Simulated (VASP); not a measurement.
# PC (Fm-3m) in VASP: a series of runs

The runs below take PC through single point, with PBE.

Everything below comes from runs of VASP 6.6.1. Logs are shortened: lines on timing, memory, paths and dates and some standing lists are left out, and cuts for length are marked.

**1. The cell of the first run**

It takes space group Fm-3m (No. 225, cubic). The conventional cell has a = 4.160 Å, b = 4.160 Å, c = 4.160 Å, α = 90.00°, β = 90.00°, γ = 90.00°. P (site symmetry m-3m) has 6 C at 2.08 Å within 2.8 Å. Within 2.8 Å of C (site symmetry m-3m) lie 6 P at 2.08 Å.

The cell was generated, and may not be a known phase.

**2. Single point, PBE, collinear spin**

INCAR

```
SYSTEM = PC
  PREC = Accurate
  ENCUT = 600
  EDIFF = 1E-6
  ISMEAR = 0
  SIGMA = 0.1
  LREAL = .False.
  LASPH = .True.
  NELM = 200
  ALGO = Normal
  ISIF = 2
  LWAVE = .False.
  LCHARG = .False.
  ISPIN = 2
  MAGMOM = 0 1
  LORBIT = 11
  GGA = PE
  NBANDS = 16
  GGA_COMPAT = .False.
```

KPOINTS

```
Automatic mesh
0
Gamma
  8 8 8
  0 0 0
```

POSCAR

```
PC
1.0
    0.0000000000      2.0800147079      2.0800147079
    2.0800147079      0.0000000000      2.0800147079
    2.0800147079      2.0800147079      0.0000000000
P C
1 1
Direct
    0.0000000000      0.0000000000      0.0000000000
    0.5000000000      0.5000000000      0.5000000000
```

Potentials or basis: VASP PAW PBE potentials, release 64 (P, C).

Command:

```sh
> cat potpaw_PBE.64/P/POTCAR potpaw_PBE.64/C/POTCAR > POTCAR
> mpirun -np 1 vasp_std > vasp.out
```

OUTCAR:

```text
SYSTEM = PC
   PREC = Accurate
   ENCUT = 600
   EDIFF = 1E-6
   ISMEAR = 0
   LREAL = .False.
   LASPH = .True.
   NELM = 200
   ISIF = 2
   ISPIN = 2
   LORBIT = 11
   GGA = PE

 ion  position               nearest neighbor table
   1  0.000  0.000  0.000-   2 2.08   2 2.08   2 2.08   2 2.08   2 2.08   2 2.08
   2  0.500  0.500  0.500-   1 2.08   1 2.08   1 2.08   1 2.08   1 2.08   1 2.08

  LATTYP: Found a face centered cubic cell.
 ALAT       =     4.1600294158

  Lattice vectors:

 A1 = (   0.0000000000,   2.0800147079,   2.0800147079)
 A2 = (   2.0800147079,   0.0000000000,   2.0800147079)
 A3 = (   2.0800147079,   2.0800147079,   0.0000000000)

Analysis of symmetry for initial positions (statically):
=====================================================================
 Subroutine PRICEL returns:
 Original cell was already a primitive cell.

 Routine SETGRP: Setting up the symmetry group for a
 face centered cubic supercell.

 Subroutine GETGRP returns: Found 48 space group operations
 (whereof 48 operations were pure point group operations)
 out of a pool of 48 trial point group operations.

The static configuration has the point symmetry O_h .

Analysis of symmetry for dynamics (positions and initial velocities):
=====================================================================
 Subroutine PRICEL returns:
 Original cell was already a primitive cell.

 Routine SETGRP: Setting up the symmetry group for a
 face centered cubic supercell.

 Subroutine GETGRP returns: Found 48 space group operations
 (whereof 48 operations were pure point group operations)
 out of a pool of 48 trial point group operations.

The dynamic configuration has the point symmetry O_h .

Analysis of structural, dynamic, and magnetic symmetry:
=====================================================================
 Subroutine PRICEL returns:
 Original cell was already a primitive cell.

 Routine SETGRP: Setting up the symmetry group for a
 face centered cubic supercell.

 Subroutine GETGRP returns: Found 48 space group operations
 (whereof 48 operations were pure point group operations)
 out of a pool of 48 trial point group operations.

The overall configuration has the point symmetry O_h .

 Subroutine INISYM returns: Found 48 space group operations
 (whereof 48 operations are pure point group operations),
 and found     1 'primitive' translations

----------------------------------------------------------------------------------------

                                     Primitive cell

  volume of cell :      17.9982

  direct lattice vectors                    reciprocal lattice vectors
     0.000000000  2.080014708  2.080014708    -0.240382916  0.240382916  0.240382916
     2.080014708  0.000000000  2.080014708     0.240382916 -0.240382916  0.240382916
     2.080014708  2.080014708  0.000000000     0.240382916  0.240382916 -0.240382916

  length of vectors
     2.941585010  2.941585010  2.941585010     0.416355423  0.416355423  0.416355423

  position of ions in fractional coordinates (direct lattice)
     0.000000000  0.000000000  0.000000000
     0.500000000  0.500000000  0.500000000

  ion indices of the primitive-cell ions
   primitive index   ion index
                 1           1
                 2           2

----------------------------------------------------------------------------------------

 KPOINTS: Automatic mesh

Automatic generation of k-mesh.
 Grid dimensions read from file:
 generate k-points for:    8    8    8

 Generating k-lattice:

  Cartesian coordinates                     Fractional coordinates (reciprocal lattice)
    -0.030047864  0.030047864  0.030047864     0.125000000  0.000000000  0.000000000
     0.030047864 -0.030047864  0.030047864     0.000000000  0.125000000  0.000000000
     0.030047864  0.030047864 -0.030047864     0.000000000  0.000000000  0.125000000

  Length of vectors
     0.052044428  0.052044428  0.052044428

  Shift w.r.t. Gamma in fractional coordinates (k-lattice)
     0.000000000  0.000000000  0.000000000

 Subroutine IBZKPT returns following result:
 ===========================================

 Found     29 irreducible k-points:

 Following reciprocal coordinates:
            Coordinates               Weight
  0.000000  0.000000  0.000000      1.000000
  0.125000  0.000000  0.000000      8.000000
  0.250000  0.000000  0.000000      8.000000
  0.375000  0.000000  0.000000      8.000000
  0.500000  0.000000  0.000000      4.000000
  0.125000  0.125000  0.000000      6.000000
[... 16 lines left out ...]
  0.500000  0.250000  0.125000     48.000000
 -0.375000  0.250000  0.125000     24.000000
 [... further k-points ...]
   k-points           NKPTS =     29   k-points in BZ     NKDIM =     29   number of bands    NBANDS=     16
   number of dos      NEDOS =    301   number of ions     NIONS =      2
   total plane-waves  NPLWV =  13824
   dimension x,y,z NGX =    24 NGY =   24 NGZ =   24
   dimension x,y,z NGXF=    48 NGYF=   48 NGZF=   48
   ions per type =               1   1
   NGX,Y,Z   is equivalent  to a cutoff of  13.56, 13.56, 13.56 a.u.
   NGXF,Y,Z  is equivalent  to a cutoff of  27.13, 27.13, 27.13 a.u.
 SYSTEM =  PC
   PREC   = accura    normal or accurate (medium, high low for compatibility)
   ISTART =      0    job   : 0-new  1-cont  2-samecut
   ICHARG =      2    charge: 1-file 2-atom 10-const
   ISPIN  =      2    spin polarized calculation?
   LNONCOLLINEAR =      F non collinear calculations
   LSORBIT =      F    spin-orbit coupling
   LASPH  =      T    aspherical Exc in radial PAW
   ENCUT  =  600.0 eV  44.10 Ry    6.64 a.u.   5.88  5.88  5.88*2*pi/ulx,y,z
   NELM   =    200;   NELMIN=  2; NELMDL= -5     # of ELM steps
   EDIFF  = 0.1E-05   stopping-criterion for ELM
   LREAL  =      F    real-space projection
   EDIFFG = 0.1E-04   stopping-criterion for IOM
   NSW    =      0    number of steps for IOM
   IBRION =     -1    ionic relax: 0-MD 1-quasi-New 2-CG
   NFREE  =      0    steps in history (QN), initial steepest desc. (CG)
   ISIF   =      2    stress and relaxation
   ISYM   =      2    0-nonsym 1-usesym 2-fastsym
   POTIM  = 0.5000    time-step for ionic-motion
   TEBEG  =    0.0;   TEEND  =   0.0 temperature during run
   PSTRESS=    0.0 pullay stress
   NELECT =       9.0000    total number of electrons
   NUPDOWN=      -1.0000    fix difference up-down
   EMIN   =  10.00;   EMAX   =-10.00  energy-range for DOS
   EFERMI =   0.00;   METHOD = LEGACY
   ISMEAR =     0;   SIGMA  =   0.10  broadening in eV -4-tet -1-fermi 0-gaus
   EFERMI_NEDOS =   21; number of points for ismear=-14 and -15
   IALGO  =     38    algorithm
   IMIX   =      4    mixing-type and parameters
     AMIX     =   0.40;   BMIX     =  1.00
     AMIX_MAG =   1.60;   BMIX_MAG =  1.00
  volume/ion in A,a.u.               =       9.00        60.73
  Fermi-wavevector in a.u.,A,eV,Ry     =   1.299409  2.455527 22.972950  1.688464
  Thomas-Fermi vector in A             =   2.430675
   LORBIT       =     11    0 simple, 1 ext, 2 COOP (PROOUT), +10 PAW based schemes
   GGA     = PE    functional components
   LHFCALC =     F    Hartree Fock is set to
   AEXX    =    0.0000 exact exchange contribution
   IVDW    =     0    specifies the selected vdW correction
   LEPSILON=     F    determine dielectric tensor
   LRPA    =     F    only Hartree local field effects (RPA)
 spin polarized calculation
 Gauss-broadening in eV      SIGMA  =   0.10
  energy-cutoff  :      600.00
  volume of cell :       18.00
 maximum number of plane-waves:       620
   NGX = 11   NGY = 11   NGZ = 11

 number of electron       8.9999999 magnetization      -0.0000946

 number of electron       8.9999999 magnetization       0.0000968

 Free energy of the ion-electron system (eV)
  ---------------------------------------------------
  ext. energy  EPLUGINS =         0.00000000
  ---------------------------------------------------
  free energy    TOTEN  =       -12.14487506 eV

  energy without entropy =      -12.13902420  energy(sigma->0) =      -12.14194963

 E-fermi :  11.6781     XC(G=0): -12.6040

 val. band max:       11.6076835853   @ k =  -0.3750   0.3750   0.1250
 cond. band min:      11.7020010731   @ k =   0.5000   0.1250   0.0000
 fundamental gap:      0.0943174879
 Fermi energy:        11.6780890556

 spin component 1

 k-point     1 :       0.0000    0.0000    0.0000
  band No.  band energies     occupation
      1      -7.7462      1.00000
      2      10.0186      1.00000
      3      10.0186      1.00000
      4      10.0186      1.00000
      5      14.2426      0.00000
      6      19.4872      0.00000
[... 8 lines left out ...]
     15      33.3649      0.00000
     16      50.4221      0.00000
[... 419 lines left out ...]
 k-point    24 :      -0.3750    0.2500    0.1250
  band No.  band energies     occupation
      1      -1.4122      1.00000
      2      -0.9721      1.00000
      3       6.0062      1.00000
      4       6.6118      1.00000
      5      12.6697      0.00000
      6      14.3592      0.00000
[... 8 lines left out ...]
     15      37.4881      0.00000
     16      38.8452      0.00000

 [... further k-points ...]

 spin component 2

 k-point     1 :       0.0000    0.0000    0.0000
  band No.  band energies     occupation
      1      -7.7462      1.00000
      2      10.0187      1.00000
      3      10.0187      1.00000
      4      10.0187      1.00000
      5      14.2426      0.00000
      6      19.4873      0.00000
[... 8 lines left out ...]
     15      33.3650      0.00000
     16      50.4222      0.00000
[... 419 lines left out ...]
 k-point    24 :      -0.3750    0.2500    0.1250
  band No.  band energies     occupation
      1      -1.4121      1.00000
      2      -0.9721      1.00000
      3       6.0063      1.00000
      4       6.6119      1.00000
      5      12.6698      0.00000
      6      14.3592      0.00000
[... 8 lines left out ...]
     15      37.4882      0.00000
     16      38.8452      0.00000

 [... further k-points ...]

------------------------ aborting loop because EDIFF is reached ----------------------------------------

  FORCE on cell =-STRESS in cart. coord.  units (eV):
  Direction    XX          YY          ZZ          XY          YZ          ZX
  --------------------------------------------------------------------------------------
  -------------------------------------------------------------------------------------
  Total        0.0766848      0.0766848      0.0766848      0.0000000      0.0000000     -0.0000000
  in kB        6.8263853      6.8263853      6.8263853      0.0000000      0.0000000     -0.0000000
  external PRESSURE =       6.8263853 kB  Pullay stress =       0.0000000 kB

 VOLUME and BASIS-vectors are now :
 -----------------------------------------------------------------------------
  energy-cutoff  :      600.00
  volume of cell :       18.00
      direct lattice vectors                 reciprocal lattice vectors
     0.000000000  2.080014708  2.080014708    -0.240382916  0.240382916  0.240382916
     2.080014708  0.000000000  2.080014708     0.240382916 -0.240382916  0.240382916
     2.080014708  2.080014708  0.000000000     0.240382916  0.240382916 -0.240382916

 POSITION                                       TOTAL-FORCE (eV/Angst)
 -----------------------------------------------------------------------------------
      0.00000      0.00000      0.00000        -0.000000      0.000000      0.000000
      2.08001      2.08001      2.08001         0.000000     -0.000000     -0.000000
 -----------------------------------------------------------------------------------
    total drift:                                0.000000     -0.000000     -0.000000

  FREE ENERGIE OF THE ION-ELECTRON SYSTEM (eV)
  ---------------------------------------------------
  free  energy   TOTEN  =       -12.1448750635 eV

  energy  without entropy=      -12.1390242028  energy(sigma->0) =      -12.14194963

 total charge

# of ion       s       p       d       tot
------------------------------------------
    1        1.091   1.225   0.000   2.316
    2        0.866   1.481   0.000   2.347
--------------------------------------------------
tot          1.956   2.707   0.000   4.663

 magnetization (x)

# of ion       s       p       d       tot
------------------------------------------
    1       -0.000  -0.000   0.000  -0.000
    2        0.000   0.000   0.000   0.000
--------------------------------------------------
tot          0.000   0.000   0.000   0.000
```

Wall time 28 s (1 thread of Intel Xeon 8481C, shared host); peak memory 0.15 GiB.

What came out:

* Free energy: -12.1449 eV
* Pressure: 0.7 GPa
* Net moment: 0.00 μB per cell
* Valence electrons inside the program's atomic spheres: P 2.32; C 2.35

**3. Single point, PBE**

This run uses another cell than the first one, of 9.03 Å³/atom.

INCAR

```
SYSTEM = PC
ALGO = Normal ; EDIFF = 1E-6
ENCUT = 600 ; GGA = PE
GGA_COMPAT = .FALSE. ; ISIF = 2
ISMEAR = 0 ; LASPH = .TRUE.
LCHARG = .FALSE. ; LREAL = .FALSE.
LWAVE = .FALSE. ; NBANDS = 12
NELM = 120 ; PREC = Accurate
SIGMA = 0.1
```

KPOINTS

```
k-points
0
G
  22 22 22
  0 0 0
```

POSCAR

```
PC
1.0
    0.0000000000      2.0820641833      2.0820641833
    2.0820641833      0.0000000000      2.0820641833
    2.0820641833      2.0820641833      0.0000000000
P C
1 1
Direct
    0.0000000000      0.0000000000      0.0000000000
    0.5000000000      0.5000000000      0.5000000000
```

Potentials or basis: VASP PAW PBE potentials, release 64 (P, C).

Command:

```sh
> cat potpaw_PBE.64/P/POTCAR potpaw_PBE.64/C/POTCAR > POTCAR
> mpirun -np 1 vasp_std > vasp.out
```

Wall time 53 s (1 thread of Intel Xeon (Emerald Rapids), shared host); peak memory 0.2 GiB.

The run converged. Its results:

```yaml
Free_energy: -12.1742 eV
Pressure: -0.4 GPa
Band_gap_on_the_k_mesh: zero (an odd number of electrons rules out a gap without spin polarisation)
```

Levels at points of the mesh, in eV from the Fermi level:
```csv
k point,band 2,band 3,band 4,band 5,band 6,band 7
"(0.00, 0.00, 0.00)",-1.87,-1.87,-1.87,2.30,7.56,7.56
"(0.50, 0.00, 0.00)",-13.81,-1.92,-1.92,1.07,1.07,3.49
"(0.50, 0.50, 0.00)",-10.77,-5.94,-5.94,-5.81,2.02,10.19
```

Caveat: an odd number of electrons without spin polarisation forces a metal; a magnetic or distorted state may lie lower.

The gap in the log of VASP goes by the Fermi energy; the results here count the filled bands.